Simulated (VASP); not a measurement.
Write the native input for VASP 6.6.1 that does the following.

* Task: single point
* Functional: revPBE
* Potentials or basis: VASP PAW PBE potentials, release 64 (C)
* Cutoff: 520 eV
* k mesh: 12 × 12 × 3
* Occupations: fermi-dirac, width 0.05 eV
* Spin: no spin polarisation
* Dipole correction: no
* Further INCAR settings: ALGO = Normal; EDIFF = 1e-06; NBANDS = 36

The structure of C lies in POSCAR:

```
C
1.0
    2.4706141248      0.0000000000      0.0000000000
   -1.2353070624      2.1396145950      0.0000000000
    0.0000000000      0.0000000000     12.1034720835
C
12
Direct
    0.6666666667      0.3333333333      0.3541700000
    0.3333333333      0.6666666667      0.8541700000
    0.6666666667      0.3333333333      0.1458300000
    0.3333333333      0.6666666667      0.6458300000
    0.6666666667      0.3333333333      0.4791700000
    0.3333333333      0.6666666667      0.9791700000
    0.6666666667      0.3333333333      0.0208300000
    0.3333333333      0.6666666667      0.5208300000
    0.0000000000      0.0000000000      0.8125000000
    0.0000000000      0.0000000000      0.3125000000
    0.0000000000      0.0000000000      0.6875000000
    0.0000000000      0.0000000000      0.1875000000
```

One way to write it, as run:

INCAR

```
SYSTEM = C
  ALGO = Normal
  EDIFF = 1E-6
  ENCUT = 520
  GGA = RE
  ISIF = 2
  ISMEAR = -1
  LASPH = .TRUE.
  LCHARG = .TRUE.
  LELF = .TRUE.
  LREAL = .FALSE.
  LVHAR = .TRUE.
  LWAVE = .FALSE.
  NBANDS = 36
  NELM = 100
  PREC = Accurate
  SIGMA = 0.05
```

KPOINTS

```
k-points
0
G
  12 12 3
  0 0 0
```

Potentials or basis: VASP PAW PBE potentials, release 64 (C).

The run is started by

```bash
$ cat potpaw_PBE.64/C/POTCAR > POTCAR
$ mpirun -np 1 vasp_std > vasp.out
```

Results of the run:

```json
{
 "Pressure": "38.5 GPa",
 "Largest force": "0.368 eV/Å",
 "Band gap on the k mesh": "4.53 eV (least direct gap 5.44 eV)"
}
```

Caveat: the stress differs along the axes, from 35 to 45 GPa; the PAW data sets were made with another functional, which shifts forces and pressure a little.

It took 58 s on 1 thread of AMD EPYC 7R13 Processor (Zen 3), with other jobs on the host, peak memory 0.16 GiB.
